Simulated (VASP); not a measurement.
Set up this calculation in VASP 6.6.1, as the native input.

```
Task                   : single point
Functional             : r2SCAN
Potentials or basis    : VASP PAW PBE potentials, release 64 (Ti_sv, Co)
Cutoff                 : 520 eV
k mesh                 : 4 × 4 × 4
Occupations            : gaussian, width 0.1 eV
Spin                   : collinear spin, ferrimagnetic start
Starting moments       : [-0.63, 1.55, 1.46, 1.47] μB
Dipole correction      : no
Further INCAR settings : ALGO = Normal; EDIFF = 1e-06; NBANDS = 32
```

TiCo3:

```xyz
4
Lattice="3.6591 0.0754 -0.0053 0.0754 3.6456 -0.0024 -0.0053 -0.0024 3.5997" Properties=species:S:1:pos:R:3 pbc="T T T"
Ti    0.0261   -0.0860   -0.0692
Co    0.1437    1.7937    1.8105
Co    1.7927    0.1335    1.9862
Co    1.8313    2.0787    0.1743
```

These files were run (other wordings do the same):

POSCAR

```
TiCo3
1.0
    3.6591064345      0.0754268660     -0.0052925882
    0.0754268660      3.6456468905     -0.0024109302
   -0.0052925882     -0.0024109302      3.5996722567
Ti Co
1 3
Direct
    0.0075993681     -0.0237615617     -0.0192210298
    0.0298564329      0.4917147949      0.5033253057
    0.4901663622      0.0268329772      0.5525157989
    0.4890078737      0.5601020124      0.0495260390
```

INCAR.step1

```
  PREC = Accurate
  ENCUT = 520
  ISMEAR = 0
  SIGMA = 0.1
  LREAL = False
  LASPH = True
  NELM = 150
  ISPIN = 2
  MAGMOM = -0.63 1.55 1.46 1.47
  LMAXMIX = 4
  NBANDS = 32
  GGA = PE
  ALGO = Normal
  EDIFF = 1E-4
  LWAVE = True
  LCHARG = False
```

INCAR.step2

```
  PREC = Accurate
  ENCUT = 520
  EDIFF = 1E-6
  ISMEAR = 0
  SIGMA = 0.1
  LREAL = False
  LASPH = True
  NELM = 150
  ALGO = Normal
  ISIF = 2
  LWAVE = False
  LCHARG = True
  ISPIN = 2
  MAGMOM = -0.63 1.55 1.46 1.47
  LORBIT = 11
  LMAXMIX = 4
  METAGGA = R2SCAN
  LMIXTAU = True
  LELF = True
  LVHAR = True
  NBANDS = 32
  ISTART = 1
```

KPOINTS

```
Automatic mesh
0
Gamma
  4 4 4
```

Potentials or basis: VASP PAW PBE potentials, release 64 (Ti_sv, Co).

Run with:

```bash
$ cat potpaw_PBE.64/Ti_sv/POTCAR potpaw_PBE.64/Co/POTCAR > POTCAR
$ cp INCAR.step1 INCAR
$ mpirun -np 1 vasp_std > vasp.out
$ cp INCAR.step2 INCAR
$ mpirun -np 1 vasp_std > vasp.out
```

It gave:

| Quantity | Value |
| --- | --- |
| Pressure | -1.0 GPa |
| Largest force | 2.130 eV/Å |
| Net moment | 2.94 μB per cell |
| Site moments | Ti -0.67; Co +1.36, +1.27, +1.28 μB |
| Valence electrons inside the program's atomic spheres | Ti 10.39; Co 8.33, 8.35 |

Caveat: the k points lie up to 0.44 Å⁻¹ apart; the PAW data sets were made with another functional, which shifts forces and pressure a little.

Wall time 8.7 min on 1 thread of Intel(R) Xeon(R) 6975P-C (Granite Rapids), on a shared host, peak memory 0.23 GiB.
